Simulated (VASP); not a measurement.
# Ti: single point with r2SCAN

Crystal: Ti.

```xyz
1
Lattice="0.0000 2.0038 2.0552 2.0038 0.0000 2.0552 2.0038 2.0038 0.0000" Properties=species:S:1:pos:R:3 pbc="T T T"
Ti    0.0000    0.0000    0.0000
```

This cell differs from its parent crystal: strain -0.025 along x and y, +0.000 along z.

```json
{
  "Program": "VASP 6.6.1",
  "Task": "single point",
  "Functional": "r2SCAN",
  "Potentials or basis": "VASP PAW PBE potentials, release 64 (Ti_sv)",
  "Cutoff": "520 eV",
  "k mesh": "26 × 26 × 26",
  "Occupations": "gaussian, width 0.15 eV",
  "Spin": "no spin polarisation",
  "Dipole correction": "no",
  "Further INCAR settings": "ALGO = Normal; EDIFF = 1e-06; NBANDS = 12"
}
```

```yaml
Pressure: 6.6 GPa
Band_gap_on_the_k_mesh: zero (bands 6 and 7 overlap by 1.49 eV)
```

Stress tensor (GPa, compression positive):
```
6.84 0.00 0.00
0.00 6.84 0.00
0.00 0.00 6.02
```

Levels at points of the mesh, in eV from the Fermi level:
| k point | band 2 | band 3 | band 4 | band 5 | band 6 | band 7 | band 8 | band 9 | band 10 | band 11 |
| --- | --- | --- | --- | --- | --- | --- | --- | --- | --- | --- |
| (0.00, 0.00, 0.00) | -33.69 | -33.69 | -33.69 | -6.58 | 0.90 | 1.11 | 1.11 | 2.83 | 3.08 | 16.07 |
| (0.50, 0.00, 0.00) | -34.51 | -33.80 | -33.78 | -2.83 | 0.59 | 0.83 | 1.07 | 4.02 | 4.12 | 9.16 |
| (0.50, 0.50, 0.00) | -34.45 | -33.95 | -33.95 | -2.84 | -1.87 | 2.72 | 4.14 | 4.32 | 4.32 | 11.34 |
| (0.50, 0.00, 0.50) | -34.45 | -34.00 | -33.96 | -2.85 | -1.95 | 3.24 | 4.12 | 4.25 | 4.41 | 11.80 |

Run time: 7.1 min on 1 thread of Intel(R) Xeon(R) Platinum 8559C (Emerald Rapids) (shared host), peak memory 0.35 GiB.

Caveat: the cell differs from its parent crystal (strain -0.025 along x and y, +0.000 along z); the cell stands under pressure; the PAW data sets were made with another functional, which shifts forces and pressure a little.
